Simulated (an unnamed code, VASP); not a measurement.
# WC: VASP beside the unnamed code

Contents of INCAR:

```
ALGO = Normal
EDIFF = 1E-7
EDIFFG = -0.08
ENCUT = 600
GGA = PE
GGA_COMPAT = False
IBRION = 2
ISIF = 3
ISMEAR = 0
LASPH = True
LCHARG = False
LREAL = False
LWAVE = False
NELM = 120
NELMIN = 4
NSW = 36
PREC = Accurate
SIGMA = 0.2
```

File KPOINTS:

```
k-points
0
Gamma
  6 6 6
```

File POSCAR:

```
WC
1.0
    0.0000000000      2.6682882000      2.6682882000
    2.6682882000      0.0000000000      2.6682882000
    2.6682882000      2.6682882000      0.0000000000
W C
1 1
Direct
    0.0000000000      0.0000000000      0.0000000000
    0.2500000000      0.2500000000      0.2500000000
```

Input for the unnamed code:

```yaml
crystal:
  lattice:
    - [0.0, 2.6682882, 2.6682882]
    - [2.6682882, 0.0, 2.6682882]
    - [2.6682882, 2.6682882, 0.0]
  atoms:
    - { symbol: W, position: [0.0, 0.0, 0.0] }
    - { symbol: C, position: [0.25, 0.25, 0.25] }
basis:
  ecutwfc: 420
kpoints:
  mp_grid: { grid: [6, 6, 6] }
hamiltonian:
  xc: pbe
scf:
  occupations: { method: gaussian, width: 0.2 }
  lower_state_search: "off"
output:
  forces: true
  stress: true
  eigenvalues: true
relax:
  adjacent_minimum: "off"
  f_tol: 0.08
  max_steps: 16
  cell: { stress_tol: 0.8 }
```

Change from the starting cell: species swapped into the MnSe type (F-43m, No. 216).

Alike in both runs: task relaxation of cell and atoms; functional PBE; k mesh 6 × 6 × 6; occupations gaussian, width 0.2 eV; no spin polarisation.

|  | VASP | unnamed code |
| --- | --- | --- |
| version | VASP 6.6.1 | unnamed code |
| potentials or method | VASP PAW PBE potentials, release 64 (W_sv, C), cutoff 600 eV | scalar-relativistic, plane waves, PAW |
| valence electrons in the cell | 18 | 18 |

The unnamed code gave:

```
gap on the k mesh at the Fermi level, each at its own relaxed structure (eV) : none
relaxed volume (Å³/atom)                                                     : 12.99
relaxed cell length with the largest relative difference (Å)                 : 3.324
```

**Question.** Which values does VASP return?

**Answer.** gap on the k mesh at the Fermi level, each at its own relaxed structure (eV): none; relaxed volume (Å³/atom): 13.00; relaxed cell length with the largest relative difference (Å): 3.325.

A gap of «none» marks a metal or a gap that the smearing closes.

Spin-orbit coupling is off throughout. Noted on VASP's run: the volume moved by over 15 %.

Cost of the runs:

|  | VASP | unnamed code |
| --- | --- | --- |
| wall time | not given | 5.8 s |
| run on | 1 core | 1 thread |
| processor | AMD EPYC 9R45 (Zen 5) | Arm Neoverse V2 |
| launch command | `mpirun -np 1 vasp_std > vasp.out` | `dft run input.yaml --threads 1 --pin off --max-ram 2560MiB --backend cpu --events-out ev --progress --plain --runs-dir out` |

Each run was timed once on a host shared with other jobs, which can slow it. The unnamed code's time covers its whole relaxation, of 6 steps. The unnamed code was a development build.
